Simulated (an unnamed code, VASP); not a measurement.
## One calculation of Ti, two programs

```xyz
6
Lattice="6.8848 0.0000 0.0015 -2.2949 10.2633 -0.0024 -1.9122 -1.7108 1.4006" Properties=species:S:1:pos:R:3 pbc="T T T"
Ti    2.0796    0.3196    0.0003
Ti    2.8445    7.1619   -0.0008
Ti    5.9045    3.7408    0.0005
Ti    2.5103    9.9437   -0.0012
Ti   -1.3146    6.5226   -0.0014
Ti    1.7453    3.1015   -0.0001
```

Alike in both runs: task single point; functional PBE; k mesh 5 × 4 × 24; occupations gaussian, width 0.1 eV; no spin polarisation.

|  | VASP | unnamed code |
| --- | --- | --- |
| version | VASP 6.6.1 | unnamed code |
| potentials or method | VASP PAW PBE potentials, release 64 (Ti_sv) | scalar-relativistic, plane waves, PAW |
| plane-wave cutoff (eV) | 500 | 420 |
| valence electrons in the cell | 72 | 72 |

|  | VASP | unnamed code | unnamed code less VASP |
| --- | --- | --- | --- |
| gap on the k mesh at the Fermi level (eV) | none | none | - |
| pressure (GPa) | 6.1 | 6.5 | +0.42 |
| traceless stress, the component that is largest in VASP (GPa) | 3.20 | 3.20 | +0.005 |

A gap of «none» marks a metal or a gap that the smearing closes.

Cost of the runs:

|  | VASP | unnamed code |
| --- | --- | --- |
| wall time | not given | 4.7 s |
| run on | 1 core | 8 threads |
| processor | virtual AMD Turin | Intel Xeon 6975P-C (Granite Rapids) |
| launch command | `mpirun -np 1 vasp_std > vasp.out` | `dft run input.yaml --threads 8 --pin off --max-ram 28672MiB --backend cpu --events-out ev --progress --plain --runs-dir out` |

Each run was timed once on a shared host, so it is rough. A time includes anything else that the run computed. The unnamed code was a development build. These times show the scale of the cost.
